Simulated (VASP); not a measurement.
A run of VASP 6.6.1 is set up as follows.

Contents of INCAR:

```
SYSTEM = Ac2Se
ALGO = Normal
EDIFF = 1E-7
ENCUT = 520
ISIF = 2
ISMEAR = 0
LASPH = .True.
LCHARG = .False.
LREAL = .False.
LWAVE = .False.
NBANDS = 21
NELM = 100
PREC = Accurate
SIGMA = 0.05
```

File KPOINTS:

```
k-points
0
Gamma
  8 8 4
  0 0 0
```

Contents of POSCAR:

```
Ac2Se
1.0
    4.1658520218      0.0000000000      0.0000000000
   -2.0829260109      3.6077336793      0.0000000000
    0.0000000000      0.0000000000      7.2708384070
Ac Se
2 1
Direct
    0.3333333333      0.6666666667      0.2670019619
    0.6666666667      0.3333333333      0.7329980381
    0.0000000000      0.0000000000      0.0275071441
```

Potentials or basis: VASP PAW LDA potentials, release 64 (Ac, Se).

The run is started by

```sh
$ cat potpaw_LDA.64/Ac/POTCAR potpaw_LDA.64/Se/POTCAR > POTCAR
$ mpirun -np 1 vasp_std > vasp.out
```

**Question.** What does it give for the largest force?

**Answer.** 1.388 eV/Å.

**Question.** Estimate the pressure.

**Answer.** 0.6 GPa.

Stress tensor (GPa, compression positive):
```
0.81 0.00 0.00
0.00 0.81 0.00
0.00 0.00 0.26
```

Caveat: the cell differs from its parent crystal (atom 3 (Se) moved 0.2 Å along z); forces of over 1 eV/Å act on the atoms, so gaps and moduli don't describe the material at rest.

Cost: the LDA single point behind this (3 atoms in its input) needed 54 s (wall time) on one MPI rank of Intel Xeon Platinum 8375C (Ice Lake). The host was shared with other jobs.
